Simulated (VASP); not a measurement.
# Cd6Se5S (an interface model) in VASP: notebook

Runs on Cd6Se5S (an interface model). Level: PBEsol. Tasks: single point.

Everything below comes from runs of VASP 6.6.1. Logs are shortened: lines on timing, memory, paths and dates and some standing lists are left out, and cuts for length are marked.

### Step 1. The cell of the first run

The cell holds layers of an interface, 12 atoms: a = 4.302 Å, b = 4.302 Å, c = 20.776 Å, α = 90.00°, β = 90.00°, γ = 120.00°.

### Step 2. Single point, PBEsol

File INCAR:

```
SYSTEM = Cd6Se5S
PREC = Accurate
ENCUT = 400
EDIFF = 1E-6
ISMEAR = -1
SIGMA = 0.05
LREAL = .False.
LASPH = .True.
NELM = 120
ALGO = Normal
ISIF = 2
LWAVE = .False.
LCHARG = .True.
GGA = PS
LELF = .True.
LVHAR = .True.
NBANDS = 66
GGA_COMPAT = .False.
```

File KPOINTS:

```
Automatic mesh
0
Gamma
  6 6 1
  0 0 0
```

File POSCAR:

```
Cd6Se5S
1.0
    4.3022249176     -0.0000002887      0.0000000000
   -2.1511122088      3.7258362157      0.0000000000
    0.0000000000      0.0000000000     20.7761782034
Cd S Se
6 1 5
Direct
    0.6666670000      0.3333330000      0.1476430000
    0.6666670000      0.3333330000      0.4856390000
    0.6666670000      0.3333330000      0.8234790000
    0.3333330000      0.6666670000      0.3167090000
    0.3333330000      0.6666670000      0.6545710000
    0.3333330000      0.6666670000      0.9925180000
    0.3333330000      0.6666670000      0.1142730000
    0.3333330000      0.6666670000      0.4437760000
    0.3333330000      0.6666670000      0.7816230000
    0.6666670000      0.3333330000      0.2749530000
    0.6666670000      0.3333330000      0.6126940000
    0.6666670000      0.3333330000      0.9505140000
```

Potentials or basis: VASP PAW PBE potentials, release 64 (Cd, S, Se).

The run is started by

```console
cat potpaw_PBE.64/Cd/POTCAR potpaw_PBE.64/S/POTCAR potpaw_PBE.64/Se/POTCAR > POTCAR
mpirun -np 1 vasp_std > vasp.out
```

OUTCAR:

```text
SYSTEM = Cd6Se5S
   PREC = Accurate
   ENCUT = 400
   EDIFF = 1E-6
   ISMEAR = -1
   LREAL = .False.
   LASPH = .True.
   NELM = 120
   ISIF = 2
   GGA = PS

 ion  position               nearest neighbor table
   1  0.667  0.333  0.148-   7 2.58   7 2.58   7 2.58  10 2.65
   2  0.667  0.333  0.486-   8 2.63   8 2.63   8 2.63  11 2.64
   3  0.667  0.333  0.823-   9 2.63   9 2.63   9 2.63  12 2.64
   4  0.333  0.667  0.317-  10 2.63  10 2.63  10 2.63   8 2.64
   5  0.333  0.667  0.655-  11 2.63  11 2.63  11 2.63   9 2.64
   6  0.333  0.667  0.993-   7 2.53  12 2.63  12 2.63  12 2.63
   7  0.333  0.667  0.114-   6 2.53   1 2.58   1 2.58   1 2.58
   8  0.333  0.667  0.444-   2 2.63   2 2.63   2 2.63   4 2.64
   9  0.333  0.667  0.782-   3 2.63   3 2.63   3 2.63   5 2.64
  10  0.667  0.333  0.275-   4 2.63   4 2.63   4 2.63   1 2.65
  11  0.667  0.333  0.613-   5 2.63   5 2.63   5 2.63   2 2.64
  12  0.667  0.333  0.951-   6 2.63   6 2.63   6 2.63   3 2.64

  LATTYP: Found a hexagonal cell.
 ALAT       =     4.3022249176
 C/A-ratio  =     4.8291706271

  Lattice vectors:

 A1 = (   4.3022249176,  -0.0000002887,   0.0000000000)
 A2 = (  -2.1511122088,   3.7258362157,   0.0000000000)
 A3 = (   0.0000000000,   0.0000000000,  20.7761782034)

Analysis of symmetry for initial positions (statically):
=====================================================================
 Subroutine PRICEL returns:
 Original cell was already a primitive cell.

 Routine SETGRP: Setting up the symmetry group for a
 hexagonal supercell.

 Subroutine GETGRP returns: Found  6 space group operations
 (whereof  6 operations were pure point group operations)
 out of a pool of 24 trial point group operations.

The static configuration has the point symmetry C_3v.

Analysis of symmetry for dynamics (positions and initial velocities):
=====================================================================
 Subroutine PRICEL returns:
 Original cell was already a primitive cell.

 Routine SETGRP: Setting up the symmetry group for a
 hexagonal supercell.

 Subroutine GETGRP returns: Found  6 space group operations
 (whereof  6 operations were pure point group operations)
 out of a pool of 24 trial point group operations.

The dynamic configuration has the point symmetry C_3v.

[... 107 lines left out ...]
   ISYM   =      2    0-nonsym 1-usesym 2-fastsym
   POTIM  = 0.5000    time-step for ionic-motion
   TEBEG  =    0.0;   TEEND  =   0.0 temperature during run
   PSTRESS=    0.0 pullay stress
   NELECT =     108.0000    total number of electrons
   NUPDOWN=      -1.0000    fix difference up-down
   EMIN   =  10.00;   EMAX   =-10.00  energy-range for DOS
   EFERMI =   0.00;   METHOD = LEGACY
   ISMEAR =    -1;   SIGMA  =   0.05  broadening in eV -4-tet -1-fermi 0-gaus
   EFERMI_NEDOS =   21; number of points for ismear=-14 and -15
   IALGO  =     38    algorithm
   IMIX   =      4    mixing-type and parameters
     AMIX     =   0.40;   BMIX     =  1.00
     AMIX_MAG =   1.60;   BMIX_MAG =  1.00
  volume/ion in A,a.u.               =      27.75       187.28
  Fermi-wavevector in a.u.,A,eV,Ry     =   1.124748  2.125466 17.212161  1.265058
  Thomas-Fermi vector in A             =   2.261422
   LORBIT       =      0    0 simple, 1 ext, 2 COOP (PROOUT), +10 PAW based schemes
   GGA     = PS    functional components
   LHFCALC =     F    Hartree Fock is set to
   AEXX    =    0.0000 exact exchange contribution
   IVDW    =     0    specifies the selected vdW correction
   LEPSILON=     F    determine dielectric tensor
   LRPA    =     F    only Hartree local field effects (RPA)
 non-spin polarized calculation
  energy-cutoff  :      400.00
  volume of cell :      333.03
 maximum number of plane-waves:      6075
 NGX is ok and might be reduce to    28

 number of electron     107.9999981 magnetization

 Free energy of the ion-electron system (eV)
  ---------------------------------------------------
  ext. energy  EPLUGINS =         0.00000000
  ---------------------------------------------------
  free energy    TOTEN  =       -37.61172950 eV

  energy without entropy =      -37.61152398  energy(sigma->0) =      -37.61162674

 E-fermi :   1.1662     XC(G=0):  -9.1029

 val. band max:        0.8597287583   @ k =   0.0000   0.0000   0.0000
 cond. band min:       1.4274720204   @ k =   0.0000   0.0000   0.0000
 fundamental gap:      0.5677432621
 Fermi energy:         1.1661512566

 k-point     1 :       0.0000    0.0000    0.0000
  band No.  band energies     occupation
      1     -11.7340      2.00000
      2     -11.6396      2.00000
      3     -11.6127      2.00000
      4     -11.4470      2.00000
      5     -11.4104      2.00000
      6     -11.3017      2.00000
[... 472 lines left out ...]
     65       7.1353      0.00000
     66       7.1540      0.00000

------------------------ aborting loop because EDIFF is reached ----------------------------------------

  FORCE on cell =-STRESS in cart. coord.  units (eV):
  Direction    XX          YY          ZZ          XY          YZ          ZX
  --------------------------------------------------------------------------------------
  -------------------------------------------------------------------------------------
  Total       -1.3107930     -1.3107930     -0.0513513      0.0000000      0.0000000     -0.0000000
  in kB       -6.3061194     -6.3061194     -0.2470471      0.0000000      0.0000000     -0.0000000
  external PRESSURE =      -4.2864286 kB  Pullay stress =       0.0000000 kB

 VOLUME and BASIS-vectors are now :
 -----------------------------------------------------------------------------
  energy-cutoff  :      400.00
  volume of cell :      333.03
      direct lattice vectors                 reciprocal lattice vectors
     4.302224918 -0.000000289  0.000000000     0.232437880  0.134198052  0.000000000
    -2.151112209  3.725836216  0.000000000     0.000000018  0.268396135  0.000000000
     0.000000000  0.000000000 20.776178203     0.000000000  0.000000000  0.048132048

 POSITION                                       TOTAL-FORCE (eV/Angst)
 -----------------------------------------------------------------------------------
      2.15111      1.24194      3.06746         0.000000     -0.000000     -0.006490
      2.15111      1.24194     10.08972         0.000000      0.000000      0.001319
      2.15111      1.24194     17.10875        -0.000000      0.000000      0.000872
     -0.00000      2.48389      6.58000        -0.000000      0.000000      0.003258
     -0.00000      2.48389     13.59948         0.000000     -0.000000      0.000054
     -0.00000      2.48389     20.62073         0.000000      0.000000     -0.004659
     -0.00000      2.48389      2.37416         0.000000      0.000000      0.013868
     -0.00000      2.48389      9.21997        -0.000000      0.000000     -0.001857
     -0.00000      2.48389     16.23914        -0.000000     -0.000000     -0.000759
      2.15111      1.24194      5.71247         0.000000      0.000000     -0.002496
      2.15111      1.24194     12.72944        -0.000000      0.000000     -0.000962
      2.15111      1.24194     19.74805         0.000000     -0.000000     -0.002147
 -----------------------------------------------------------------------------------
    total drift:                                0.000391     -0.000226      0.001669

  FREE ENERGIE OF THE ION-ELECTRON SYSTEM (eV)
  ---------------------------------------------------
  free  energy   TOTEN  =       -37.6117295030 eV

  energy  without entropy=      -37.6115239770  energy(sigma->0) =      -37.61162674
```

stdout:

```text
POSCAR found type information on POSCAR CdS Se
 POSCAR found :  3 types and      12 ions
 scaLAPACK will be used
 -----------------------------------------------------------------------------
|                                                                             |
|                                                                             |
|     You enforced a specific xc type in the INCAR file but a different       |
|     I HOPE YOU KNOW WHAT YOU ARE DOING!                                     |
|                                                                             |
 -----------------------------------------------------------------------------

 LDA part: xc-table for (Slater+PW92), standard interpolation
 POSCAR, INCAR and KPOINTS ok, starting setup
 FFT: planning ... GRIDC
 FFT: planning ... GRID_SOFT
 FFT: planning ... GRID
 WAVECAR not read
 entering main loop
```

It took 2.8 min on 1 thread of Intel Xeon 8481C, shared host; peak memory 0.36 GiB.

Results:

```
Free energy            : -37.6117 eV
Pressure               : -0.4 GPa
Largest force          : 0.014 eV/Å
Band gap on the k mesh : 0.57 eV
```

Forces on the atoms (eV/Å):
```
Cd   0.000  0.000 -0.006
Cd   0.000  0.000  0.001
Cd   0.000  0.000  0.001
Cd   0.000  0.000  0.003
Cd   0.000  0.000  0.000
Cd   0.000  0.000 -0.005
S    0.000  0.000  0.014
Se   0.000  0.000 -0.002
Se   0.000  0.000 -0.001
Se   0.000  0.000 -0.002
Se   0.000  0.000 -0.001
Se   0.000  0.000 -0.002
```

Stress tensor (GPa, compression positive):
```
-0.63  0.00  0.00
 0.00 -0.63  0.00
 0.00  0.00 -0.02
```

Levels at points of the mesh, in eV from the valence-band top:
```csv
k point,band 52,band 53,band 54,band 55,band 56,band 57
"(0.00, 0.00, 0.00)",-0.07,0.00,0.00,0.57,1.86,1.99
"(0.50, 0.00, 0.00)",-1.07,-1.05,-0.78,2.65,2.68,3.12
```

Caveat: semilocal functionals underestimate gaps, and a narrow one can read as zero; the PAW data sets were made with another functional, which shifts forces and pressure a little.

### Step 3. Single point, PBEsol

File INCAR:

```
ALGO = Normal
EDIFF = 1E-6
ENCUT = 400
GGA = PS
GGA_COMPAT = F
ISIF = 2
ISMEAR = -1
LASPH = T
LCHARG = F
LREAL = F
LWAVE = F
NBANDS = 66
NELM = 120
PREC = Accurate
SIGMA = 0.05
```

File KPOINTS:

```
k-points
0
Gamma
  6 6 1
```

File POSCAR:

```
Cd6Se5S
1.0
    4.3022250000      0.0000000000      0.0000000000
   -2.1511120000      3.7258360000      0.0000000000
    0.0000000000      0.0000000000     20.7499540000
Cd S Se
6 1 5
Direct
    0.6666670000      0.3333330000      0.1563820000
    0.6666670000      0.3333330000      0.4845700000
    0.6666670000      0.3333330000      0.8219920000
    0.3333330000      0.6666670000      0.3158590000
    0.3333330000      0.6666670000      0.6532810000
    0.3333330000      0.6666670000      0.9907020000
    0.3333330000      0.6666670000      0.1177110000
    0.3333330000      0.6666670000      0.4428680000
    0.3333330000      0.6666670000      0.7802900000
    0.6666670000      0.3333330000      0.2741570000
    0.6666670000      0.3333330000      0.6115790000
    0.6666670000      0.3333330000      0.9490010000
```

Potentials or basis: VASP PAW PBE potentials, release 64 (Cd, S, Se).

The run is started by

```console
cat potpaw_PBE.64/Cd/POTCAR potpaw_PBE.64/S/POTCAR potpaw_PBE.64/Se/POTCAR > POTCAR
mpirun -np 1 vasp_std > vasp.out
```

Wall time 2.4 min (1 thread of Intel Xeon 8481C, shared host); peak memory 0.36 GiB.

The run converged. Its results:

| Property | Result |
| --- | --- |
| Free energy | -37.4420 eV |
| Pressure | -0.1 GPa |
| Largest force | 1.648 eV/Å |
| Band gap on the k mesh | 0.61 eV |

Forces on the atoms (eV/Å):
```
Cd   0.000  0.000 -1.648
Cd   0.000  0.000  0.030
Cd   0.000  0.000  0.030
Cd   0.000  0.000  0.052
Cd   0.000  0.000  0.029
Cd   0.000  0.000  0.502
S    0.000  0.000 -0.354
Se   0.000  0.000 -0.028
Se   0.000  0.000 -0.028
Se   0.000  0.000  1.407
Se   0.000  0.000 -0.029
Se   0.000  0.000  0.036
```

Stress tensor (GPa, compression positive):
```
-0.69  0.00  0.00
 0.00 -0.69  0.00
 0.00  0.00  1.03
```

Levels at points of the mesh, in eV from the valence-band top:
```csv
k point,band 51,band 52,band 53,band 54,band 55,band 56,band 57,band 58
"(0.00, 0.00, 0.00)",-0.21,-0.03,0.00,0.00,0.61,1.95,2.01,2.11
"(0.50, 0.00, 0.00)",-1.09,-1.06,-1.06,-0.75,2.64,2.70,3.15,3.19
```

Caveat: semilocal functionals underestimate gaps, and a narrow one can read as zero; the PAW data sets were made with another functional, which shifts forces and pressure a little.
